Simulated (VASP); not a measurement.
Input of a VASP 6.6.1 run:

The input INCAR:

```
PREC = Accurate ; ENCUT = 520
EDIFF = 1E-8 ; ISMEAR = -1
SIGMA = 0.03 ; LREAL = False
LASPH = True ; NELM = 80
ALGO = Normal ; ISIF = 2
LWAVE = False ; LCHARG = False
GGA = PS ; LEFG = True
NBANDS = 22
```

The input KPOINTS:

```
regular mesh
0
Gamma
  16 16 16
```

Contents of POSCAR:

```
Hf2Cu
1.0
   -1.5847500000      1.5847500000      5.6223165000
    1.5847500000     -1.5847500000      5.6223165000
    1.5847500000      1.5847500000     -5.6223165000
Hf Cu
2 1
Direct
    0.3400000000      0.3400000000      0.0000000000
    0.6600000000      0.6600000000      0.0000000000
    0.0000000000      0.0000000000      0.0000000000
```

Potentials or basis: VASP PAW PBE potentials, release 64 (Hf_pv, Cu).

The run is started by

```sh
$ cat potpaw_PBE.64/Hf_pv/POTCAR potpaw_PBE.64/Cu/POTCAR > POTCAR
$ mpirun -np 1 vasp_std > vasp.out
```

(1) Estimate the pressure.

(2) Estimate the band gap on the k mesh.

(3) Predict the largest force.

Answers

(1) -4.5 GPa.

(2) zero (an odd number of electrons rules out a gap without spin polarisation).

(3) 0.597 eV/Å.

Caveat: the cell differs from its parent crystal (zz strain of +1 %); the cell stands under tension; without QUAD_EFG the Cq values of the log hold for a quadrupole moment of 1 mb, not for the nuclei; the PAW data sets were made with another functional, which shifts forces and pressure a little; spin-orbit coupling is left out, which moves the levels of the heavy elements.

Time and hardware: the VASP run behind this (3 atoms in its input) took 38 min (wall time) on one MPI rank of Intel Xeon Platinum 8259CL (Skylake/Cascade Lake). The host was shared with other jobs.
